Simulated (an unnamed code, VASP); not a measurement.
# Two plane-wave programs on Al

```
CELL_PARAMETERS angstrom
0.00000 1.82585 1.82585
1.82585 0.00000 1.82585
1.82585 1.82585 0.00000
ATOMIC_POSITIONS crystal
Al 0.00000 0.00000 0.00000
```

Alike in both runs: task relaxation of cell and atoms; functional PBEsol; k mesh 10 × 10 × 10; occupations gaussian, width 0.1 eV; no spin polarisation.

|  | VASP | unnamed code |
| --- | --- | --- |
| version | VASP 6.6.1 | unnamed code |
| potentials or method | VASP PAW PBE potentials, release 64 (Al), cutoff 600 eV | scalar-relativistic, plane waves, PAW |
| valence electrons in the cell | 3 | 3 |

```csv
,VASP,unnamed code,unnamed code less VASP
"gap on the k mesh at the Fermi level, each at its own relaxed structure (eV)",none,none,-
relaxed volume (Å³/atom),16.11,16.03,-0.083
relaxed cell length with the largest relative difference (Å),2.835,2.830,-0.0049
```

VASP's potentials were made for PBE, not for PBEsol. A gap of «none» marks a metal or a gap that the smearing closes.

Noted on VASP's run: the volume moved by over 15 %.

Time and hardware:

|  | VASP | unnamed code |
| --- | --- | --- |
| wall time | not given | 2.8 s |
| run on | 1 core | 1 thread |
| processor | AMD EPYC 7R13 | Arm Neoverse V1 |
| launch command | `mpirun -np 1 vasp_std > vasp.out` | `dft run input.yaml --threads 1 --pin off --max-ram 2560MiB --backend cpu --events-out ev --progress --plain --runs-dir out` |

Each time is that of a single run on a host shared with other jobs, which can slow it. The unnamed code's time covers its whole relaxation, of 6 steps. The unnamed code was a development build.
